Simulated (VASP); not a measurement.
# SnSe (Cm) in VASP: single point with r2SCAN

Aim: the single point of SnSe with r2SCAN.

Program: VASP 6.6.1. These are calculated values, not measurements. Logs are shortened: lines on timing, memory, paths and dates and some standing lists are left out, and cuts for length are marked.

## (1) The cell of the first run

The structure is monoclinic, space group Cm (No. 8). Conventional cell: a = 7.373 Å, b = 4.257 Å, c = 4.257 Å, α = 90.00°, β = 125.26°, γ = 90.00°. Sn (site symmetry m) has 6 Se at 2.82 to 3.22 Å within 3.7 Å. Se (site symmetry m) has 6 Sn at 2.82 to 3.22 Å within 3.7 Å.

## (2) Single point, r2SCAN (atom 1 (Sn) moved by (-0.200, -0.200) A along [1 1 0] and z)

File POSCAR:

```
SnSe
1.0
    0.0000000000      3.0100000000      3.0100000000
    3.0100000000      0.0000000000      3.0100000000
    3.0100000000      3.0100000000      0.0000000000
Sn Se
1 1
Direct
   -0.0332225914     -0.0332225914     -0.0137612479
    0.5000000000      0.5000000000      0.5000000000
```

File INCAR.step1:

```
PREC     = Accurate       # precision mode
ENCUT    = 520            # plane-wave cutoff, eV
ISMEAR   = 0              # smearing method
SIGMA    = 0.05           # smearing width, eV
LREAL    = False          # projectors in reciprocal space
LASPH    = True           # aspherical terms in the spheres
NELM     = 80             # most SCF steps
NBANDS   = 17             # bands
GGA      = PE             # functional
ALGO     = Normal         # electronic algorithm
EDIFF    = 1E-4           # SCF threshold, eV
LWAVE    = True           # write WAVECAR
LCHARG   = False          # write CHGCAR
```

File INCAR.step2:

```
PREC     = Accurate       # precision mode
ENCUT    = 520            # plane-wave cutoff, eV
EDIFF    = 1E-6           # SCF threshold, eV
ISMEAR   = 0              # smearing method
SIGMA    = 0.05           # smearing width, eV
LREAL    = False          # projectors in reciprocal space
LASPH    = True           # aspherical terms in the spheres
NELM     = 80             # most SCF steps
ALGO     = Normal         # electronic algorithm
ISIF     = 2              # what is computed and relaxed
LWAVE    = False          # write WAVECAR
LCHARG   = False          # write CHGCAR
METAGGA  = R2SCAN         # meta-GGA
LMIXTAU  = True         
NBANDS   = 17             # bands
ISTART   = 1
```

File KPOINTS:

```
regular mesh
0
Gamma
  10 10 10
```

Potentials or basis: VASP PAW PBE potentials, release 64 (Sn_d, Se).

Started as:

```
$ cat potpaw_PBE.64/Sn_d/POTCAR potpaw_PBE.64/Se/POTCAR > POTCAR
$ cp INCAR.step1 INCAR
$ mpirun -np 1 vasp_std > vasp.out
$ cp INCAR.step2 INCAR
$ mpirun -np 1 vasp_std > vasp.out
```

OUTCAR:

```text
PREC = Accurate
   ENCUT = 520
   EDIFF = 1E-6
   ISMEAR = 0
   LREAL = False
   LASPH = True
   NELM = 80
   ISIF = 2
   METAGGA = R2SCAN
   ISTART = 1

 ion  position               nearest neighbor table
   1  0.967  0.967  0.986-   2 2.82   2 2.88   2 2.88   2 3.16   2 3.16   2 3.22
   2  0.500  0.500  0.500-   1 2.82   1 2.88   1 2.88   1 3.16   1 3.16   1 3.22

  LATTYP: Found a face centered cubic cell.
 ALAT       =     6.0200000000

  Lattice vectors:

 A1 = (   0.0000000000,   3.0100000000,   3.0100000000)
 A2 = (   3.0100000000,   0.0000000000,   3.0100000000)
 A3 = (   3.0100000000,   3.0100000000,   0.0000000000)

Analysis of symmetry for initial positions (statically):
=====================================================================
 Subroutine PRICEL returns:
 Original cell was already a primitive cell.

 Routine SETGRP: Setting up the symmetry group for a
 face centered cubic supercell.

 Subroutine GETGRP returns: Found  2 space group operations
 (whereof  2 operations were pure point group operations)
 out of a pool of 48 trial point group operations.

The static configuration has the point symmetry C_1h.

Analysis of symmetry for dynamics (positions and initial velocities):
=====================================================================
 Subroutine PRICEL returns:
 Original cell was already a primitive cell.

 Routine SETGRP: Setting up the symmetry group for a
 face centered cubic supercell.

 Subroutine GETGRP returns: Found  2 space group operations
 (whereof  2 operations were pure point group operations)
 out of a pool of 48 trial point group operations.

The dynamic configuration has the point symmetry C_1h.

 Subroutine INISYM returns: Found  2 space group operations
 (whereof  2 operations are pure point group operations),
 and found     1 'primitive' translations

----------------------------------------------------------------------------------------

                                     Primitive cell

  volume of cell :      54.5418

  direct lattice vectors                    reciprocal lattice vectors
     0.000000000  3.010000000  3.010000000    -0.166112957  0.166112957  0.166112957
     3.010000000  0.000000000  3.010000000     0.166112957 -0.166112957  0.166112957
     3.010000000  3.010000000  0.000000000     0.166112957  0.166112957 -0.166112957

  length of vectors
     4.256782823  4.256782823  4.256782823     0.287716081  0.287716081  0.287716081

  position of ions in fractional coordinates (direct lattice)
     0.966777409  0.966777409  0.986238752
     0.500000000  0.500000000  0.500000000

  ion indices of the primitive-cell ions
   primitive index   ion index
                 1           1
                 2           2

----------------------------------------------------------------------------------------

 KPOINTS: regular mesh

Automatic generation of k-mesh.
 Grid dimensions read from file:
 generate k-points for:   10   10   10

 Generating k-lattice:

  Cartesian coordinates                     Fractional coordinates (reciprocal lattice)
    -0.016611296  0.016611296  0.016611296     0.100000000  0.000000000  0.000000000
     0.016611296 -0.016611296  0.016611296     0.000000000  0.100000000  0.000000000
     0.016611296  0.016611296 -0.016611296     0.000000000  0.000000000  0.100000000

  Length of vectors
     0.028771608  0.028771608  0.028771608

  Shift w.r.t. Gamma in fractional coordinates (k-lattice)
     0.000000000  0.000000000  0.000000000

 Subroutine IBZKPT returns following result:
 ===========================================

 Found    282 irreducible k-points:

 Following reciprocal coordinates:
            Coordinates               Weight
  0.000000  0.000000  0.000000      1.000000
  0.100000  0.000000  0.000000      4.000000
  0.000000  0.000000  0.100000      2.000000
  0.100000  0.100000  0.100000      2.000000
  0.200000  0.000000  0.000000      4.000000
  0.000000  0.000000  0.200000      2.000000
[... 16 lines left out ...]
  0.200000  0.100000  0.200000      4.000000
  0.100000 -0.100000 -0.100000      4.000000
 [... further k-points ...]
   k-points           NKPTS =    282   k-points in BZ     NKDIM =    282   number of bands    NBANDS=     17
   number of dos      NEDOS =    301   number of ions     NIONS =      2
   total plane-waves  NPLWV =  32768
   dimension x,y,z NGX =    32 NGY =   32 NGZ =   32
   dimension x,y,z NGXF=    64 NGYF=   64 NGZF=   64
   ions per type =               1   1
   NGX,Y,Z   is equivalent  to a cutoff of  12.50, 12.50, 12.50 a.u.
   NGXF,Y,Z  is equivalent  to a cutoff of  24.99, 24.99, 24.99 a.u.
 SYSTEM =  unknown system
   PREC   = accura    normal or accurate (medium, high low for compatibility)
   ISTART =      1    job   : 0-new  1-cont  2-samecut
   ICHARG =      0    charge: 1-file 2-atom 10-const
   ISPIN  =      1    spin polarized calculation?
   LNONCOLLINEAR =      F non collinear calculations
   LSORBIT =      F    spin-orbit coupling
   LASPH  =      T    aspherical Exc in radial PAW
   ENCUT  =  520.0 eV  38.22 Ry    6.18 a.u.   7.91  7.91  7.91*2*pi/ulx,y,z
   NELM   =     80;   NELMIN=  2; NELMDL=  0     # of ELM steps
   EDIFF  = 0.1E-05   stopping-criterion for ELM
   LREAL  =      F    real-space projection
   EDIFFG = 0.1E-04   stopping-criterion for IOM
   NSW    =      0    number of steps for IOM
   IBRION =     -1    ionic relax: 0-MD 1-quasi-New 2-CG
   NFREE  =      0    steps in history (QN), initial steepest desc. (CG)
   ISIF   =      2    stress and relaxation
   ISYM   =      2    0-nonsym 1-usesym 2-fastsym
   POTIM  = 0.5000    time-step for ionic-motion
   TEBEG  =    0.0;   TEEND  =   0.0 temperature during run
   PSTRESS=    0.0 pullay stress
   NELECT =      20.0000    total number of electrons
   NUPDOWN=      -1.0000    fix difference up-down
   EMIN   =  10.00;   EMAX   =-10.00  energy-range for DOS
   EFERMI =   0.00;   METHOD = LEGACY
   ISMEAR =     0;   SIGMA  =   0.05  broadening in eV -4-tet -1-fermi 0-gaus
   EFERMI_NEDOS =   21; number of points for ismear=-14 and -15
   IALGO  =     38    algorithm
   IMIX   =      4    mixing-type and parameters
     AMIX     =   0.40;   BMIX     =  1.00
     AMIX_MAG =   1.60;   BMIX_MAG =  1.00
  volume/ion in A,a.u.               =      27.27       184.03
  Fermi-wavevector in a.u.,A,eV,Ry     =   1.171768  2.214321 18.681350  1.373040
  Thomas-Fermi vector in A             =   2.308207
   LORBIT       =      0    0 simple, 1 ext, 2 COOP (PROOUT), +10 PAW based schemes
   METAGGA = R2SCAN    functional components
   LHFCALC =     F    Hartree Fock is set to
   AEXX    =    0.0000 exact exchange contribution
   IVDW    =     0    specifies the selected vdW correction
   LEPSILON=     F    determine dielectric tensor
   LRPA    =     F    only Hartree local field effects (RPA)
 non-spin polarized calculation
 Gauss-broadening in eV      SIGMA  =   0.05
  energy-cutoff  :      520.00
  volume of cell :       54.54
 maximum number of plane-waves:      1479
   NGX = 15   NGY = 15   NGZ = 15

 number of electron      20.0000004 magnetization

 Free energy of the ion-electron system (eV)
  ---------------------------------------------------
  ext. energy  EPLUGINS =         0.00000000
  ---------------------------------------------------
  free energy    TOTEN  =       -39.86977442 eV

  energy without entropy =      -39.86977442  energy(sigma->0) =      -39.86977442

 E-fermi :   5.9404     XC(G=0): -10.1663

 val. band max:        5.7776681647   @ k =   0.0000   0.0000   0.5000
 cond. band min:       6.1031815090   @ k =   0.0000   0.0000   0.5000
 fundamental gap:      0.3255133443
 Fermi energy:         5.9404239115

 k-point     1 :       0.0000    0.0000    0.0000
  band No.  band energies     occupation
      1     -16.7836      2.00000
      2     -16.7813      2.00000
      3     -16.7760      2.00000
      4     -16.7719      2.00000
      5     -16.7711      2.00000
      6      -9.1090      2.00000
[... 9 lines left out ...]
     16      12.4436      0.00000
     17      14.1448      0.00000

 k-point     2 :       0.1000    0.0000    0.0000
  band No.  band energies     occupation
      1     -16.7843      2.00000
      2     -16.7812      2.00000
      3     -16.7758      2.00000
      4     -16.7715      2.00000
      5     -16.7701      2.00000
      6      -9.0348      2.00000
[... 9 lines left out ...]
     16      12.4048      0.00000
     17      14.8132      0.00000

 k-point     3 :       0.0000    0.0000    0.1000
  band No.  band energies     occupation
      1     -16.7836      2.00000
      2     -16.7823      2.00000
      3     -16.7750      2.00000
      4     -16.7714      2.00000
      5     -16.7706      2.00000
      6      -9.0342      2.00000
[... 9 lines left out ...]
     16      12.3887      0.00000
     17      14.8181      0.00000

 k-point     4 :       0.1000    0.1000    0.1000
  band No.  band energies     occupation
      1     -16.7844      2.00000
      2     -16.7821      2.00000
      3     -16.7751      2.00000
      4     -16.7707      2.00000
      5     -16.7705      2.00000
      6      -9.0386      2.00000
[... 9 lines left out ...]
     16      12.1804      0.00000
     17      14.8827      0.00000
[... 343 lines left out ...]
      1     -16.7865      2.00000
      2     -16.7819      2.00000
      3     -16.7767      2.00000
      4     -16.7685      2.00000
      5     -16.7673      2.00000
      6      -8.8423      2.00000
[... 9 lines left out ...]
     16      13.0784      0.00000
     17      15.2764      0.00000

 k-point    23 :       0.2000    0.1000    0.2000
  band No.  band energies     occupation
      1     -16.7881      2.00000
      2     -16.7818      2.00000
      3     -16.7724      2.00000
      4     -16.7713      2.00000
      5     -16.7671      2.00000
      6      -8.8558      2.00000
[... 9 lines left out ...]
     16      13.2377      0.00000
     17      15.2101      0.00000

 k-point    24 :       0.1000   -0.1000   -0.1000
  band No.  band energies     occupation
      1     -16.7885      2.00000
      2     -16.7797      2.00000
      3     -16.7737      2.00000
      4     -16.7715      2.00000
      5     -16.7675      2.00000
      6      -8.8449      2.00000
[... 9 lines left out ...]
     16      13.0659      0.00000
     17      15.3001      0.00000

 [... further k-points ...]

------------------------ aborting loop because EDIFF is reached ----------------------------------------

  FORCE on cell =-STRESS in cart. coord.  units (eV):
  Direction    XX          YY          ZZ          XY          YZ          ZX
  --------------------------------------------------------------------------------------
  -------------------------------------------------------------------------------------
  Total        0.3388821      0.3388821      0.5245176      0.0927995      0.1317400      0.1317400
  in kB        9.9547360      9.9547360     15.4078190      2.7260053      3.8698913      3.8698913
  external PRESSURE =      11.7724303 kB  Pullay stress =       0.0000000 kB

 VOLUME and BASIS-vectors are now :
 -----------------------------------------------------------------------------
  energy-cutoff  :      520.00
  volume of cell :       54.54
      direct lattice vectors                 reciprocal lattice vectors
     0.000000000  3.010000000  3.010000000    -0.166112957  0.166112957  0.166112957
     3.010000000  0.000000000  3.010000000     0.166112957 -0.166112957  0.166112957
     3.010000000  3.010000000  0.000000000     0.166112957  0.166112957 -0.166112957

 POSITION                                       TOTAL-FORCE (eV/Angst)
 -----------------------------------------------------------------------------------
      5.87858      5.87858      5.82000         0.071011      0.071011      0.120317
      3.01000      3.01000      3.01000        -0.071011     -0.071011     -0.120317
 -----------------------------------------------------------------------------------
    total drift:                               -0.000103     -0.000103     -0.000217

  FREE ENERGIE OF THE ION-ELECTRON SYSTEM (eV)
  ---------------------------------------------------
  free  energy   TOTEN  =       -39.8697744191 eV

  energy  without entropy=      -39.8697744177  energy(sigma->0) =      -39.86977442
```

Wall time 7.4 min (1 thread of Intel Xeon Platinum 8488C (Sapphire Rapids), shared host); peak memory 0.38 GiB.

What came out:

| Item | Value |
| --- | --- |
| Free energy | -39.8698 eV |
| Pressure | 1.2 GPa |
| Largest force | 0.157 eV/Å |
| Band gap on the k mesh | 0.33 eV |

Forces on the atoms (eV/Å):
```
Sn   0.071  0.071  0.120
Se  -0.071 -0.071 -0.120
```

Levels at points of the mesh, in eV from the valence-band top:
```
           k point  band 8  band 9  band 10  band 11  band 12  band 13
(0.00, 0.00, 0.00)   -2.86   -2.78    -2.58     3.67     4.02     4.23
(0.50, 0.00, 0.00)   -2.74   -2.54    -0.12     0.43     1.35     1.44
(0.00, 0.00, 0.50)   -2.69   -2.59     0.00     0.33     1.39     1.47
(0.50, 0.50, 0.50)   -2.66   -2.56    -0.56     0.81     1.11     1.23
(0.50, 0.50, 0.00)   -5.46   -4.25    -4.04     2.74     5.48     5.75
(0.00, 0.50, 0.50)   -5.67   -4.27    -3.98     2.61     5.51     5.89
```

Caveat: the cell differs from its parent crystal (atom 1 (Sn) moved by (-0.200, -0.200) A along [1 1 0] and z); semilocal functionals underestimate gaps, and a narrow one can read as zero; the PAW data sets were made with another functional, which shifts forces and pressure a little; spin-orbit coupling is left out, which moves the levels of the heavy elements. A k mesh can miss the band edges.
